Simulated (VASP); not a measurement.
## Pd: single point with BLYP

Crystal: Pd.

```
Pd
1.0
     2.76256    0.00000    0.00000
    -1.38128    2.39245    0.00000
     0.00000    0.00000    9.11839
Pd
4
Direct
  0.00000 0.00000 0.00000
  0.33333 0.66667 0.25000
  0.00000 0.00000 0.50000
  0.66667 0.33333 0.75000
```

This isn't the form of Pd at room conditions, which is fcc.

```json
{
  "Program": "VASP 6.6.1",
  "Task": "single point",
  "Functional": "BLYP",
  "Potentials or basis": "VASP PAW PBE potentials, release 64 (Pd)",
  "Cutoff": "500 eV",
  "k mesh": "10 × 10 × 3",
  "Occupations": "methfessel-paxton, width 0.1 eV",
  "Spin": "no spin polarisation",
  "Dipole correction": "no",
  "Further INCAR settings": "ALGO = Normal; EDIFF = 1e-06; NBANDS = 28"
}
```

```
Pressure               : 14.3 GPa
Band gap on the k mesh : zero (bands 20 and 21 overlap by 0.90 eV)
```

Stress tensor (GPa, compression positive):
```
14.09  0.00  0.00
 0.00 14.09  0.00
 0.00  0.00 14.65
```

Levels at points of the mesh, in eV from the Fermi level:
```csv
k point,band 16,band 17,band 18,band 19,band 20,band 21,band 22,band 23,band 24,band 25
"(0.00, 0.00, 0.00)",-1.48,-1.48,-1.02,-1.02,-0.69,-0.69,-0.12,-0.12,1.22,7.02
"(0.50, 0.00, 0.00)",0.01,0.08,0.18,0.19,0.21,1.71,2.64,3.82,4.28,7.82
```

Run time: 46 s on 1 thread of Intel Xeon 8481C, with other jobs on the host, peak memory 0.18 GiB.

Caveat: the cell stands under pressure; the PAW data sets were made with another functional, which shifts forces and pressure a little.
